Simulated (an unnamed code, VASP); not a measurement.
Two plane-wave programs on BN

```
B N
1.0
     2.35039    0.00000    0.00000
    -1.17519    2.03549    0.00000
     0.00000    0.00000    6.75642
B N
2 2
Cartesian
  0.0000 1.3570 1.6891
  1.1752 0.6785 5.0673
  0.0000 1.3570 5.0673
  1.1752 0.6785 1.6891
```

Alike in both runs: task single point; functional LDA; k mesh 12 × 12 × 4; occupations gaussian, width 0.05 eV; no spin polarisation.

```csv
,VASP,unnamed code
version,VASP 6.6.1,unnamed code
potentials or method,"VASP PAW LDA potentials, release 64 (B, N), cutoff 520 eV","scalar-relativistic, plane waves, PAW"
valence electrons in the cell,16,16
```

```tsv
	VASP	unnamed code	unnamed code less VASP
gap on the k mesh at the Fermi level (eV)	4.37	4.39	+0.016
least direct gap on the mesh (eV)	4.96	4.97	+0.006
```

LDA's correlation is that of Perdew and Zunger in VASP and of Perdew and Wang (1992) in the unnamed code.

Run times:

|  | VASP | unnamed code |
| --- | --- | --- |
| wall time | not given | 1.1 s |
| run on | 1 core | 1 thread |
| processor | AMD EPYC 9R45 (Zen 5) | Intel Xeon 6975P-C (Granite Rapids) |
| launch command | `mpirun -np 1 vasp_std > vasp.out` | `dft run input.yaml --threads 1 --pin off --max-ram 2048MiB --backend cpu --events-out ev --progress --plain --runs-dir out` |

Each run was timed once on a host shared with other jobs, which can slow it. A run may also have computed things that aren't shown. The unnamed code was a development build. These times show the scale of the cost.
